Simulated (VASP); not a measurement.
# Si (a cell with a defect) in VASP: further runs

Runs on Si (a cell with a defect). Level: PBE+D3(BJ). Tasks: single point.

All numbers are computed with VASP 6.6.1; they aren't measurements. Logs are shortened: lines on timing, memory, paths and dates and some standing lists are left out, and cuts for length are marked.

## Step 1: The cell of the first run

The cell holds a defect, 17 atoms: a = 7.679 Å, b = 7.679 Å, c = 7.679 Å, α = 60.00°, β = 60.00°, γ = 60.00°.

## Step 2: Single point, PBE+D3(BJ)

INCAR

```
PREC = Accurate
ENCUT = 400
EDIFF = 1E-6
ISMEAR = -1
SIGMA = 0.02
LREAL = False
LASPH = True
NELM = 120
ALGO = Normal
ISIF = 2
LWAVE = False
LCHARG = False
GGA = PE
IVDW = 12
NBANDS = 48
GGA_COMPAT = False
```

KPOINTS

```
Automatic mesh
0
Gamma
  2 2 2
```

POSCAR

```
Si
1.0
    0.0000000000      5.4300000000      5.4300000000
    5.4300000000      0.0000000000      5.4300000000
    5.4300000000      5.4300000000      0.0000000000
Si
17
Direct
    0.0155674954      0.0173546041     -0.0338326888
    0.1304111418      0.1309437385      0.1114956722
   -0.0258358195     -0.0253901473      0.4783737569
    0.1017810313      0.1018296501      0.6057720074
    0.0067930018      0.5019469613      0.0057891344
    0.1374536832      0.6224000921      0.1266428177
    0.0153893186      0.4623226519      0.5212817680
    0.1303528545      0.6077139963      0.6347532228
    0.5014858195      0.0071058932      0.0056591160
    0.6218556169      0.1381721915      0.1262283610
    0.4626421731      0.0157723757      0.5198517495
    0.6071471455      0.1306451197      0.6345060773
    0.5108011050      0.5114454880      0.0152348066
    0.6355452118      0.6358404236      0.1395947514
    0.5015019337      0.5018483425      0.5108774401
    0.6221116943      0.6223039595      0.6418971455
    0.8334326888      0.8329221915      0.3362035912
```

Potentials or basis: VASP PAW PBE potentials, release 64 (Si).

The run is started by

```sh
$ cat potpaw_PBE.64/Si/POTCAR > POTCAR
$ mpirun -np 1 vasp_std > vasp.out
```

OUTCAR:

```text
PREC = Accurate
   ENCUT = 400
   EDIFF = 1E-6
   ISMEAR = -1
   LREAL = False
   LASPH = True
   NELM = 120
   ISIF = 2
   GGA = PE
   IVDW = 12
 IVDW          = 12

 ion  position               nearest neighbor table
   1  0.016  0.017  0.966-   4 2.31   2 2.35  17 2.45  10 2.48   6 2.48
   2  0.130  0.131  0.111-   5 2.33   9 2.33   3 2.34   1 2.35
   3  0.974  0.975  0.478-   2 2.34   8 2.34  12 2.34   4 2.40  17 2.66
   4  0.102  0.102  0.606-   1 2.31   7 2.31  11 2.31   3 2.40
   5  0.007  0.502  0.006-   2 2.33   8 2.33  14 2.33   6 2.33
   6  0.137  0.622  0.127-   5 2.33  13 2.35  17 2.39   7 2.48   1 2.48
   7  0.015  0.462  0.521-   4 2.31   8 2.35  17 2.46  16 2.47   6 2.48
   8  0.130  0.608  0.635-   5 2.33  15 2.33   3 2.34   7 2.35
   9  0.501  0.007  0.006-   2 2.33  12 2.33  14 2.33  10 2.33
  10  0.622  0.138  0.126-   9 2.33  13 2.35  17 2.40  11 2.48   1 2.48
  11  0.463  0.016  0.520-   4 2.31  12 2.35  17 2.46  16 2.47  10 2.48
  12  0.607  0.131  0.635-   9 2.33  15 2.33   3 2.34  11 2.35
  13  0.511  0.511  0.015-  14 2.34  10 2.35   6 2.35  16 2.35
  14  0.636  0.636  0.140-   5 2.33   9 2.33  15 2.33  13 2.34
  15  0.502  0.502  0.511-   8 2.33  12 2.33  14 2.33  16 2.33
  16  0.622  0.622  0.642-  15 2.33  13 2.35  17 2.40   7 2.47  11 2.47
  17  0.833  0.833  0.336-   6 2.39  10 2.40  16 2.40   1 2.45  11 2.46   7 2.46   3 2.66

  LATTYP: Found a face centered cubic cell.
 ALAT       =    10.8600000000

  Lattice vectors:

 A1 = (   0.0000000000,   5.4300000000,   5.4300000000)
 A2 = (   5.4300000000,   0.0000000000,   5.4300000000)
 A3 = (   5.4300000000,   5.4300000000,   0.0000000000)

Analysis of symmetry for initial positions (statically):
=====================================================================
 Subroutine PRICEL returns:
 Original cell was already a primitive cell.

 Routine SETGRP: Setting up the symmetry group for a
 face centered cubic supercell.

 Subroutine GETGRP returns: Found  1 space group operations
 (whereof  1 operations were pure point group operations)
 out of a pool of 48 trial point group operations.

The static configuration has the point symmetry C_1 .

Analysis of symmetry for dynamics (positions and initial velocities):
=====================================================================
 Subroutine PRICEL returns:
 Original cell was already a primitive cell.

 Routine SETGRP: Setting up the symmetry group for a
 face centered cubic supercell.

 Subroutine GETGRP returns: Found  1 space group operations
 (whereof  1 operations were pure point group operations)
 out of a pool of 48 trial point group operations.

The dynamic configuration has the point symmetry C_1 .

 Subroutine INISYM returns: Found  1 space group operations
[... 119 lines left out ...]
   TEBEG  =    0.0;   TEEND  =   0.0 temperature during run
   PSTRESS=    0.0 pullay stress
   NELECT =      68.0000    total number of electrons
   NUPDOWN=      -1.0000    fix difference up-down
   EMIN   =  10.00;   EMAX   =-10.00  energy-range for DOS
   EFERMI =   0.00;   METHOD = LEGACY
   ISMEAR =    -1;   SIGMA  =   0.02  broadening in eV -4-tet -1-fermi 0-gaus
   EFERMI_NEDOS =   21; number of points for ismear=-14 and -15
   IALGO  =     38    algorithm
   IMIX   =      4    mixing-type and parameters
     AMIX     =   0.40;   BMIX     =  1.00
     AMIX_MAG =   1.60;   BMIX_MAG =  1.00
  volume/ion in A,a.u.               =      18.84       127.11
  Fermi-wavevector in a.u.,A,eV,Ry     =   0.976715  1.845724 12.979587  0.953973
  Thomas-Fermi vector in A             =   2.107356
   LORBIT       =      0    0 simple, 1 ext, 2 COOP (PROOUT), +10 PAW based schemes
   GGA     = PE    functional components
   LHFCALC =     F    Hartree Fock is set to
   AEXX    =    0.0000 exact exchange contribution
   IVDW    =    12    specifies the selected vdW correction
   LEPSILON=     F    determine dielectric tensor
   LRPA    =     F    only Hartree local field effects (RPA)
 non-spin polarized calculation
  energy-cutoff  :      400.00
  volume of cell :      320.21
 maximum number of plane-waves:      5817
   NGX = 25   NGY = 25   NGZ = 25

 number of electron      68.0000000 magnetization

 Free energy of the ion-electron system (eV)
  ---------------------------------------------------
  ext. energy  EPLUGINS =         0.00000000
  ---------------------------------------------------
  free energy    TOTEN  =       -87.70209679 eV

  energy without entropy =      -87.68609688  energy(sigma->0) =      -87.69409683

 E-fermi :   6.7526     XC(G=0):  -9.6955

 val. band max:        6.7520660027   @ k =   0.5000   0.0000   0.5000
 cond. band min:       6.9825852564   @ k =   0.0000   0.0000   0.5000
 fundamental gap:      0.2305192537
 Fermi energy:         6.7525578204

 k-point     1 :       0.0000    0.0000    0.0000
  band No.  band energies     occupation
      1      -6.2296      2.00000
      2      -3.8643      2.00000
      3      -3.6049      2.00000
      4      -3.6014      2.00000
      5      -3.3936      2.00000
      6      -2.6822      2.00000
[... 381 lines left out ...]
     45      10.2754      0.00000
     46      10.4187      0.00000
 [bands above 46 left out]

------------------------ aborting loop because EDIFF is reached ----------------------------------------

 Edisp (eV)   -5.64644

 E8    (eV) :    -2.3359

  FORCE on cell =-STRESS in cart. coord.  units (eV):
  Direction    XX          YY          ZZ          XY          YZ          ZX
  --------------------------------------------------------------------------------------
  -------------------------------------------------------------------------------------
  Total       2.93439     2.93747     2.93602    -0.98140    -1.01868    -0.99639
  in kB      14.68245    14.69785    14.69062    -4.91052    -5.09706    -4.98553
  external pressure =       14.69 kB  Pullay stress =        0.00 kB

 VOLUME and BASIS-vectors are now :
 -----------------------------------------------------------------------------
  energy-cutoff  :      400.00
  volume of cell :      320.21
      direct lattice vectors                 reciprocal lattice vectors
     0.000000000  5.430000000  5.430000000    -0.092081031  0.092081031  0.092081031
     5.430000000  0.000000000  5.430000000     0.092081031 -0.092081031  0.092081031
     5.430000000  5.430000000  0.000000000     0.092081031  0.092081031 -0.092081031

 POSITION                                       TOTAL-FORCE (eV/Angst)
 -----------------------------------------------------------------------------------
      5.34052      5.33082      0.17877        -0.012835     -0.011462      0.014778
      1.31645      1.31355      1.41916         0.002110      0.002294      0.006626
      7.88970      7.88728     10.58184        -0.010090     -0.010710     -0.012752
      3.84228      3.84201      1.10561        -0.000830     -0.000024      0.001843
      2.75701      0.06832      2.76246         0.006380     -0.007005     -0.005069
      4.06730      1.43404      4.12601         0.011969     -0.007322     -0.001048
[... 9 lines left out ...]
      6.86461      6.86357      6.75718        -0.006817     -0.005405      0.011167
      6.34835      6.35113      9.04831         0.043528      0.037366      0.022542
 -----------------------------------------------------------------------------------
    total drift:                                0.000138      0.000137     -0.000076

  FREE ENERGIE OF THE ION-ELECTRON SYSTEM (eV)
  ---------------------------------------------------
  free  energy   TOTEN  =       -93.3485330446 eV

  energy  without entropy=      -93.3325331362  energy(sigma->0) =      -93.34053309
```

OSZICAR:

```text
N       E                     dE             d eps       ncg     rms          rms(c)
DAV:   1     0.139314527550E+03    0.13931E+03   -0.22397E+04   768   0.949E+02
DAV:   2    -0.766790217188E+02   -0.21599E+03   -0.20525E+03   944   0.158E+02
DAV:   3    -0.890180887942E+02   -0.12339E+02   -0.12071E+02   992   0.344E+01
DAV:   4    -0.892610861464E+02   -0.24300E+00   -0.24224E+00   960   0.596E+00
DAV:   5    -0.892671815328E+02   -0.60954E-02   -0.60928E-02   976   0.865E-01    0.144E+01
DAV:   6    -0.881309389057E+02    0.11362E+01   -0.10016E+00   904   0.306E+00    0.876E+00
DAV:   7    -0.876940963597E+02    0.43684E+00   -0.10259E+00   896   0.308E+00    0.147E+00
DAV:   8    -0.877001671144E+02   -0.60708E-02   -0.83680E-02   960   0.101E+00    0.472E-01
DAV:   9    -0.877006010234E+02   -0.43391E-03   -0.98034E-03   904   0.344E-01    0.269E-01
DAV:  10    -0.877017094948E+02   -0.11085E-02   -0.22114E-03   920   0.161E-01    0.128E-01
DAV:  11    -0.877020288559E+02   -0.31936E-03   -0.33854E-04   896   0.675E-02    0.483E-02
DAV:  12    -0.877020927002E+02   -0.63844E-04   -0.88426E-05   896   0.350E-02    0.921E-03
DAV:  13    -0.877020965080E+02   -0.38077E-05   -0.67643E-06   960   0.938E-03    0.483E-03
DAV:  14    -0.877020967890E+02   -0.28104E-06   -0.78445E-07   568   0.332E-03
   1 F= -.93348533E+02 E0= -.93340533E+02  d E =-.159999E-01
```

Wall time 2.1 min (1 thread of Intel Xeon 8481C, shared host); peak memory 0.34 GiB.

What came out:

```yaml
Free_energy: -93.3485 eV
Pressure: 1.5 GPa
Largest_force: 0.062 eV/Å
Band_gap_on_the_k_mesh: zero (bands 34 and 35 overlap by 0.03 eV)
Dispersion_energy_per_atom: -0.332 eV
```

Forces in eV/Å, atoms in the order of the input:
```
Si  -0.013 -0.011  0.015
Si   0.002  0.002  0.007
Si  -0.010 -0.011 -0.013
Si  -0.001  0.000  0.002
Si   0.006 -0.007 -0.005
Si   0.012 -0.007 -0.001
Si  -0.008  0.013 -0.009
Si  -0.001  0.007  0.002
Si  -0.007  0.005 -0.005
Si  -0.008  0.013 -0.001
Si   0.014 -0.007 -0.009
Si   0.007 -0.001  0.002
Si  -0.012 -0.012 -0.010
Si  -0.012 -0.011 -0.014
Si  -0.005 -0.004  0.005
Si  -0.007 -0.005  0.011
Si   0.044  0.037  0.023
```

Caveat: the k points lie up to 0.50 Å⁻¹ apart.

(Continued in part 2 of 2.)

The gap in the log of VASP goes by the Fermi energy; the results here count the filled bands.